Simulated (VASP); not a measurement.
Wanted: the native input for a VASP 6.6.1 run.

```yaml
Task: single point
Functional: PBE
Dispersion: D3(BJ)
Potentials_or_basis: VASP PAW PBE potentials, release 64 (C)
Cutoff: 520 eV
k_mesh: 24 × 24 × 6
Occupations: fermi-dirac, width 0.15 eV
Spin: no spin polarisation
Dipole_correction: no
Further_INCAR_settings: ALGO = Normal; EDIFF = 1e-06; NBANDS = 16
```

The structure of C lies in POSCAR:

```
C
1.0
    2.4649668013      0.0000000000      0.0000000000
   -1.2324834006      2.1347238695      0.0000000000
    0.0000000000      0.0000000000      6.7373590801
C
4
Direct
    0.0000000000      0.0000000000      0.7500000000
    0.0000000000      0.0000000000      0.2500000000
    0.3333333333      0.6666666667      0.7500000000
    0.6666666667      0.3333333333      0.2500000000
```

These files were run (other wordings do the same):

INCAR

```
SYSTEM = C
  PREC = Accurate
  ENCUT = 520
  EDIFF = 1E-6
  ISMEAR = -1
  SIGMA = 0.15
  LREAL = .FALSE.
  LASPH = .TRUE.
  NELM = 60
  ALGO = Normal
  ISIF = 2
  LWAVE = .FALSE.
  LCHARG = .FALSE.
  GGA = PE
  IVDW = 12
  NBANDS = 16
```

KPOINTS

```
Automatic mesh
0
G
  24 24 6
  0 0 0
```

Potentials or basis: VASP PAW PBE potentials, release 64 (C).

Launch:

```sh
$ cat potpaw_PBE.64/C/POTCAR > POTCAR
$ mpirun -np 1 vasp_std > vasp.out
```

Results of the run:

The pressure is 0.4 GPa and the band gap on the k mesh is zero (bands 8 and 9 overlap by 0.02 eV). The dispersion energy per atom is -0.156 eV.

Wall time 75 s on 1 thread of Intel(R) Xeon(R) Platinum 8488C (Sapphire Rapids) (shared host), peak memory 0.22 GiB.
